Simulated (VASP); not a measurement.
# SiO2 (P1) in VASP: further runs

SiO2 is run at these levels: PBEsol; tasks: single point.

All numbers are computed with VASP 6.6.1; they aren't measurements. Logs are shortened: lines on timing, memory, paths and dates and some standing lists are left out, and cuts for length are marked.

## 1. The cell of the first run

The typed cell holds 6 atoms: a = 5.074 Å, b = 4.994 Å, c = 5.042 Å, α = 122.96°, β = 123.41°, γ = 83.94°.

## 2. Single point, PBEsol

Contents of INCAR:

```
SYSTEM = SiO2
  PREC = Accurate
  ENCUT = 520
  EDIFF = 1E-6
  ISMEAR = 0
  SIGMA = 0.02
  LREAL = .FALSE.
  LASPH = .TRUE.
  NELM = 80
  ALGO = Normal
  ISIF = 2
  LWAVE = .FALSE.
  LCHARG = .FALSE.
  GGA = PS
  NBANDS = 25
```

Contents of KPOINTS:

```
regular mesh
0
G
  1 1 1
  0 0 0
```

Contents of POSCAR:

```
SiO2
1.0
   -2.3885848797      2.4146137571      3.7697606263
    2.3704856368     -2.3478870885      3.7159729780
    2.4211115729      2.3804137817     -3.7274496093
Si O
2 4
Direct
   -0.0307515946     -0.0022305666     -0.0007496808
    0.7266070421      0.2897720004      0.5390523173
    0.9500067252      0.6383290985      0.8484468233
    0.3664321211      0.2330867362      0.3625046623
    0.7375185214      0.1218099156      0.1393711296
    0.8822663358      0.0196771364      0.6449320950
```

Potentials or basis: VASP PAW PBE potentials, release 64 (Si, O).

Command:

```bash
> cat potpaw_PBE.64/Si/POTCAR potpaw_PBE.64/O/POTCAR > POTCAR
> mpirun -np 1 vasp_gam > vasp.out
```

OUTCAR:

```text
SYSTEM = SiO2
   PREC = Accurate
   ENCUT = 520
   EDIFF = 1E-6
   ISMEAR = 0
   LREAL = .FALSE.
   LASPH = .TRUE.
   NELM = 80
   ISIF = 2
   GGA = PS

 ion  position               nearest neighbor table
   1  0.969  0.998  0.999-   3 1.51   5 1.60   6 1.65   4 1.70   2 2.87   2 3.03   2 3.11
   2  0.727  0.290  0.539-   4 1.50   3 1.50   6 1.68   5 1.74   1 2.87   1 3.03   1 3.11
   3  0.950  0.638  0.848-   2 1.50   1 1.51
   4  0.366  0.233  0.363-   2 1.50   1 1.70
   5  0.738  0.122  0.139-   1 1.60   2 1.74
   6  0.882  0.020  0.645-   1 1.65   2 1.68

  LATTYP: Found a triclinic cell.
 ALAT       =     5.0741297286
 B/A-ratio  =     1.3269236942
 C/A-ratio  =     0.9936731632
 COS(alpha) =     0.0113706310
 COS(beta)  =     0.5506136748
 COS(gamma) =     0.6752660959

  Lattice vectors:

 A1 = (  -2.3885848797,   2.4146137571,   3.7697606263)
 A2 = (  -4.7590705165,   4.7625008456,   0.0537876483)
 A3 = (  -2.4211115729,  -2.3804137817,   3.7274496093)

Analysis of symmetry for initial positions (statically):
=====================================================================
 Subroutine PRICEL returns:
 Original cell was already a primitive cell.

 Routine SETGRP: Setting up the symmetry group for a
 triclinic supercell.

 Subroutine GETGRP returns: Found  1 space group operations
 (whereof  1 operations were pure point group operations)
 out of a pool of  2 trial point group operations.

The static configuration has the point symmetry C_1 .

Analysis of symmetry for dynamics (positions and initial velocities):
=====================================================================
 Subroutine PRICEL returns:
 Original cell was already a primitive cell.

 Routine SETGRP: Setting up the symmetry group for a
 triclinic supercell.

 Subroutine GETGRP returns: Found  1 space group operations
 (whereof  1 operations were pure point group operations)
 out of a pool of  2 trial point group operations.

The dynamic configuration has the point symmetry C_1 .

 Subroutine INISYM returns: Found  1 space group operations
 (whereof  1 operations are pure point group operations),
 and found     1 'primitive' translations

----------------------------------------------------------------------------------------

                                     Primitive cell

  volume of cell :      85.9843

  direct lattice vectors                    reciprocal lattice vectors
    -2.388584880  2.414613757  3.769760626    -0.001092322  0.207394354  0.131736119
     2.370485637 -2.347887088  3.715972978     0.209037566 -0.002601421  0.134116048
     2.421111573  2.380413782 -3.727449609     0.207289229  0.207155117 -0.001345358

  length of vectors
     5.074129729  4.994019534  5.042026538     0.245699036  0.248375896  0.293059511

  position of ions in fractional coordinates (direct lattice)
     0.969248405  0.997769433  0.999250319
     0.726607042  0.289772000  0.539052317
     0.950006725  0.638329099  0.848446823
     0.366432121  0.233086736  0.362504662
     0.737518521  0.121809916  0.139371130
     0.882266336  0.019677136  0.644932095

  ion indices of the primitive-cell ions
   primitive index   ion index
                 1           1
                 2           2
                 3           3
                 4           4
                 5           5
                 6           6

----------------------------------------------------------------------------------------

 KPOINTS: regular mesh

Automatic generation of k-mesh.
 Grid dimensions read from file:
 generate k-points for:    1    1    1

 Generating k-lattice:

  Cartesian coordinates                     Fractional coordinates (reciprocal lattice)
    -0.001092322  0.207394354  0.131736119     1.000000000  0.000000000  0.000000000
     0.209037566 -0.002601421  0.134116048     0.000000000  1.000000000 -0.000000000
     0.207289229  0.207155117 -0.001345358     0.000000000  0.000000000  1.000000000

  Length of vectors
     0.245699036  0.248375896  0.293059511

  Shift w.r.t. Gamma in fractional coordinates (k-lattice)
     0.000000000  0.000000000  0.000000000

 Subroutine IBZKPT returns following result:
 ===========================================

 Found      1 irreducible k-points:

 Following reciprocal coordinates:
            Coordinates               Weight
  0.000000  0.000000  0.000000      1.000000
   k-points           NKPTS =      1   k-points in BZ     NKDIM =      1   number of bands    NBANDS=     25
   number of dos      NEDOS =    301   number of ions     NIONS =      6
   total plane-waves  NPLWV =  64000
   dimension x,y,z NGX =    40 NGY =   40 NGZ =   40
   dimension x,y,z NGXF=    80 NGYF=   80 NGZF=   80
   ions per type =               2   4
   NGX,Y,Z   is equivalent  to a cutoff of  13.11, 13.32, 13.19 a.u.
   NGXF,Y,Z  is equivalent  to a cutoff of  26.21, 26.63, 26.38 a.u.
 SYSTEM =  SiO2
   PREC   = accura    normal or accurate (medium, high low for compatibility)
   ISTART =      0    job   : 0-new  1-cont  2-samecut
   ICHARG =      2    charge: 1-file 2-atom 10-const
   ISPIN  =      1    spin polarized calculation?
   LNONCOLLINEAR =      F non collinear calculations
   LSORBIT =      F    spin-orbit coupling
   LASPH  =      T    aspherical Exc in radial PAW
   ENCUT  =  520.0 eV  38.22 Ry    6.18 a.u.   9.43  9.29  9.37*2*pi/ulx,y,z
   NELM   =     80;   NELMIN=  2; NELMDL= -5     # of ELM steps
   EDIFF  = 0.1E-05   stopping-criterion for ELM
   LREAL  =      F    real-space projection
   EDIFFG = 0.1E-04   stopping-criterion for IOM
   NSW    =      0    number of steps for IOM
   IBRION =     -1    ionic relax: 0-MD 1-quasi-New 2-CG
   NFREE  =      0    steps in history (QN), initial steepest desc. (CG)
   ISIF   =      2    stress and relaxation
   ISYM   =      2    0-nonsym 1-usesym 2-fastsym
   POTIM  = 0.5000    time-step for ionic-motion
   TEBEG  =    0.0;   TEEND  =   0.0 temperature during run
   PSTRESS=    0.0 pullay stress
   NELECT =      32.0000    total number of electrons
   NUPDOWN=      -1.0000    fix difference up-down
   EMIN   =  10.00;   EMAX   =-10.00  energy-range for DOS
   EFERMI =   0.00;   METHOD = LEGACY
   ISMEAR =     0;   SIGMA  =   0.02  broadening in eV -4-tet -1-fermi 0-gaus
   EFERMI_NEDOS =   21; number of points for ismear=-14 and -15
   IALGO  =     38    algorithm
   IMIX   =      4    mixing-type and parameters
     AMIX     =   0.40;   BMIX     =  1.00
     AMIX_MAG =   1.60;   BMIX_MAG =  1.00
  volume/ion in A,a.u.               =      14.33        96.71
  Fermi-wavevector in a.u.,A,eV,Ry     =   1.177566  2.225277 18.866669  1.386661
  Thomas-Fermi vector in A             =   2.313910
   LORBIT       =      0    0 simple, 1 ext, 2 COOP (PROOUT), +10 PAW based schemes
   GGA     = PS    functional components
   LHFCALC =     F    Hartree Fock is set to
   AEXX    =    0.0000 exact exchange contribution
   IVDW    =     0    specifies the selected vdW correction
   LEPSILON=     F    determine dielectric tensor
   LRPA    =     F    only Hartree local field effects (RPA)
 non-spin polarized calculation
 Gauss-broadening in eV      SIGMA  =   0.02
  energy-cutoff  :      520.00
  volume of cell :       85.98
 maximum number of plane-waves:      1159
 NGX is ok and might be reduce to    40
   NGX = 19   NGY = 19   NGZ = 19

 number of electron      32.0000002 magnetization

 Free energy of the ion-electron system (eV)
  ---------------------------------------------------
  ext. energy  EPLUGINS =         0.00000000
  ---------------------------------------------------
  free energy    TOTEN  =       -46.35457769 eV

  energy without entropy =      -46.35457769  energy(sigma->0) =      -46.35457769

 E-fermi :   0.3244     XC(G=0):  -8.4654

 val. band max:        0.1711579118   @ k =   0.0000   0.0000   0.0000
 cond. band min:       5.6684200345   @ k =   0.0000   0.0000   0.0000
 fundamental gap:      5.4972621227
 Fermi energy:         0.3243864650

 k-point     1 :       0.0000    0.0000    0.0000
  band No.  band energies     occupation
      1     -19.7844      2.00000
      2     -17.7885      2.00000
      3     -16.7888      2.00000
      4     -16.3423      2.00000
      5      -9.4328      2.00000
      6      -5.9369      2.00000
      7      -5.4785      2.00000
      8      -5.1158      2.00000
      9      -2.8574      2.00000
     10      -2.5899      2.00000
     11      -1.8046      2.00000
     12      -1.5254      2.00000
     13      -1.3865      2.00000
     14      -0.5994      2.00000
     15       0.1047      2.00000
     16       0.1712      2.00000
     17       5.6684      0.00000
     18       8.2968      0.00000
     19      10.3042      0.00000
     20      10.6313      0.00000
     21      10.8561      0.00000
     22      11.6466      0.00000
     23      11.9172      0.00000
     24      13.1418      0.00000
     25      13.7349      0.00000

------------------------ aborting loop because EDIFF is reached ----------------------------------------

  FORCE on cell =-STRESS in cart. coord.  units (eV):
  Direction    XX          YY          ZZ          XY          YZ          ZX
  --------------------------------------------------------------------------------------
  -------------------------------------------------------------------------------------
  Total        7.5924525      4.1392179      5.4898645     -2.1814771      2.8886397      7.2759637
  in kB      141.4730406     77.1276127    102.2947232    -40.6482881     53.8251164    135.5757852
  external PRESSURE =     106.9651255 kB  Pullay stress =       0.0000000 kB

 VOLUME and BASIS-vectors are now :
 -----------------------------------------------------------------------------
  energy-cutoff  :      520.00
  volume of cell :       85.98
      direct lattice vectors                 reciprocal lattice vectors
    -2.388584880  2.414613757  3.769760626    -0.001092322  0.207394354  0.131736119
     2.370485637 -2.347887088  3.715972978     0.209037566 -0.002601421  0.134116048
     2.421111573  2.380413782 -3.727449609     0.207289229  0.207155117 -0.001345358

 POSITION                                       TOTAL-FORCE (eV/Angst)
 -----------------------------------------------------------------------------------
      2.46936      2.37634      3.63686         3.912656     -0.863459      4.421932
      0.25644      2.35729      1.80663        -7.828356      1.849510     -0.227329
      1.29816      2.81483      2.79077        -0.263777      4.226219     -0.234906
      0.55494      1.20044      0.89629         2.617078     -3.869855     -3.653116
     -1.13544      1.82659      2.71341         1.380212     -1.248619     -0.147346
     -0.49927      3.61934      0.99510         0.182187     -0.093796     -0.159236
 -----------------------------------------------------------------------------------
    total drift:                                0.000385     -0.000291      0.000076

  FREE ENERGIE OF THE ION-ELECTRON SYSTEM (eV)
  ---------------------------------------------------
  free  energy   TOTEN  =       -46.3545776867 eV

  energy  without entropy=      -46.3545776867  energy(sigma->0) =      -46.35457769
```

Wall time 9.3 s (1 thread of Intel Xeon Platinum 8488C (Sapphire Rapids), shared host); peak memory 0.22 GiB.

Results:

| Property | Result |
| --- | --- |
| Free energy | -46.3546 eV |
| Pressure | 10.7 GPa |
| Largest force | 8.047 eV/Å |
| Band gap on the k mesh | 5.50 eV |

Forces on the atoms (eV/Å):
```
Si   3.913 -0.863  4.422
Si  -7.828  1.850 -0.227
O   -0.264  4.226 -0.235
O    2.617 -3.870 -3.653
O    1.380 -1.249 -0.147
O    0.182 -0.094 -0.159
```

Caveat: the k points lie up to 1.84 Å⁻¹ apart; the PAW data sets were made with another functional, which shifts forces and pressure a little.

## 3. Single point, PBEsol

Contents of INCAR:

```
SYSTEM = SiO2
PREC = Accurate
ENCUT = 520
EDIFF = 1E-6
ISMEAR = 0
SIGMA = 0.02
LREAL = .FALSE.
LASPH = .TRUE.
NELM = 100
ALGO = Normal
ISIF = 2
LWAVE = .FALSE.
LCHARG = .FALSE.
GGA = PS
NBANDS = 25
```

Contents of KPOINTS:

```
Automatic mesh
0
G
  2 2 2
  0 0 0
```

POSCAR is that of step 2.

Potentials or basis: VASP PAW PBE potentials, release 64 (Si, O).

Command:

```bash
> cat potpaw_PBE.64/Si/POTCAR potpaw_PBE.64/O/POTCAR > POTCAR
> mpirun -np 1 vasp_std > vasp.out
```

OUTCAR:

```text
SYSTEM = SiO2
   PREC = Accurate
   ENCUT = 520
   EDIFF = 1E-6
   ISMEAR = 0
   LREAL = .FALSE.
   LASPH = .TRUE.
   NELM = 100
   ISIF = 2
   GGA = PS

 ion  position               nearest neighbor table
   1  0.969  0.998  0.999-   3 1.51   5 1.60   6 1.65   4 1.70   2 2.87   2 3.03   2 3.11
   2  0.727  0.290  0.539-   4 1.50   3 1.50   6 1.68   5 1.74   1 2.87   1 3.03   1 3.11
   3  0.950  0.638  0.848-   2 1.50   1 1.51
   4  0.366  0.233  0.363-   2 1.50   1 1.70
   5  0.738  0.122  0.139-   1 1.60   2 1.74
   6  0.882  0.020  0.645-   1 1.65   2 1.68

  LATTYP: Found a triclinic cell.
 ALAT       =     5.0741297286
 B/A-ratio  =     1.3269236942
 C/A-ratio  =     0.9936731632
 COS(alpha) =     0.0113706310
 COS(beta)  =     0.5506136748
 COS(gamma) =     0.6752660959

  Lattice vectors:

 A1 = (  -2.3885848797,   2.4146137571,   3.7697606263)
 A2 = (  -4.7590705165,   4.7625008456,   0.0537876483)
 A3 = (  -2.4211115729,  -2.3804137817,   3.7274496093)

Analysis of symmetry for initial positions (statically):
=====================================================================
[... 167 lines left out ...]
 cond. band min:       5.5661686717   @ k =   0.0000   0.0000   0.0000
 fundamental gap:      5.5971614930
 Fermi energy:         0.1165975577

 k-point     1 :       0.0000    0.0000    0.0000
  band No.  band energies     occupation
      1     -19.9173      2.00000
      2     -17.9452      2.00000
      3     -16.9540      2.00000
      4     -16.5034      2.00000
      5      -9.5383      2.00000
      6      -6.0819      2.00000
[... 213 lines left out ...]
     24      12.7198      0.00000
     25      13.4855      0.00000

------------------------ aborting loop because EDIFF is reached ----------------------------------------

  FORCE on cell =-STRESS in cart. coord.  units (eV):
  Direction    XX          YY          ZZ          XY          YZ          ZX
  --------------------------------------------------------------------------------------
  -------------------------------------------------------------------------------------
  Total        6.5751448      3.5578134      5.2886976     -2.3961769      2.8862031      6.8104761
  in kB      122.5171602     66.2940840     98.5463040    -44.6488701     53.7797143    126.9021774
  external PRESSURE =      95.7858494 kB  Pullay stress =       0.0000000 kB

 VOLUME and BASIS-vectors are now :
 -----------------------------------------------------------------------------
  energy-cutoff  :      520.00
  volume of cell :       85.98
      direct lattice vectors                 reciprocal lattice vectors
    -2.388584880  2.414613757  3.769760626    -0.001092322  0.207394354  0.131736119
     2.370485637 -2.347887088  3.715972978     0.209037566 -0.002601421  0.134116048
     2.421111573  2.380413782 -3.727449609     0.207289229  0.207155117 -0.001345358

 POSITION                                       TOTAL-FORCE (eV/Angst)
 -----------------------------------------------------------------------------------
      2.46936      2.37634      3.63686         4.050259     -0.756186      4.457616
      0.25644      2.35729      1.80663        -8.060109      2.036885     -0.154242
      1.29816      2.81483      2.79077        -0.401195      3.009007     -0.032200
      0.55494      1.20044      0.89629         1.263830     -4.190192     -3.784276
     -1.13544      1.82659      2.71341         1.596296      0.286162     -0.245914
     -0.49927      3.61934      0.99510         1.550917     -0.385676     -0.240984
 -----------------------------------------------------------------------------------
    total drift:                                0.000660     -0.000014     -0.000193

  FREE ENERGIE OF THE ION-ELECTRON SYSTEM (eV)
  ---------------------------------------------------
  free  energy   TOTEN  =       -48.0570094696 eV

  energy  without entropy=      -48.0570094696  energy(sigma->0) =      -48.05700947
```

It took 19 s on 1 thread of Intel Xeon Platinum 8488C (Sapphire Rapids), shared host; peak memory 0.22 GiB.

Results:

```
Free energy            : -48.0570 eV
Pressure               : 9.6 GPa
Largest force          : 8.315 eV/Å
Band gap on the k mesh : 5.60 eV, direct
```

Forces in eV/Å, atoms in the order of the input:
```
Si   4.050 -0.756  4.458
Si  -8.060  2.037 -0.154
O   -0.401  3.009 -0.032
O    1.264 -4.190 -3.784
O    1.596  0.286 -0.246
O    1.551 -0.386 -0.241
```

Caveat: the k points lie up to 0.92 Å⁻¹ apart; the PAW data sets were made with another functional, which shifts forces and pressure a little. As with any semilocal functional, this PBEsol gap is likely too small.
